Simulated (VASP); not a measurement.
Input of a VASP 6.6.1 run:

INCAR

```
SYSTEM = Zn3Cu
PREC = Accurate
ENCUT = 600
EDIFF = 1E-6
ISMEAR = 0
SIGMA = 0.1
LREAL = .False.
LASPH = .True.
NELM = 120
ALGO = Normal
ISIF = 2
LWAVE = .False.
LCHARG = .False.
GGA = PE
NBANDS = 32
GGA_COMPAT = .False.
```

KPOINTS

```
Automatic mesh
0
Gamma
  6 6 6
  0 0 0
```

Contents of POSCAR:

```
Zn3Cu
1.0
   -2.4350835500      2.4350835500      2.4350835500
    2.4350835500     -2.4350835500      2.4350835500
    2.4350835500      2.4350835500     -2.4350835500
Zn Cu
3 1
Direct
    0.0000000000      0.5000000000      0.5000000000
    0.5000000000      0.0000000000      0.5000000000
    0.5000000000      0.5000000000      0.0000000000
    0.0000000000      0.0000000000      0.0000000000
```

Potentials or basis: VASP PAW PBE potentials, release 64 (Zn, Cu).

The run is started by

```bash
$ cat potpaw_PBE.64/Zn/POTCAR potpaw_PBE.64/Cu/POTCAR > POTCAR
$ mpirun -np 1 vasp_std > vasp.out
```

(1) Estimate the pressure.

(2) Predict the band gap on the k mesh.

## Answers

(1) 13.7 GPa.

(2) zero (an odd number of electrons rules out a gap without spin polarisation).

Caveat: the cell stands under pressure.

Timing: the PBE single point behind this (4 atoms in its input) needed 18 s (wall time) on one MPI rank of Intel Xeon 6975P-C (Granite Rapids). The host was shared with other jobs.
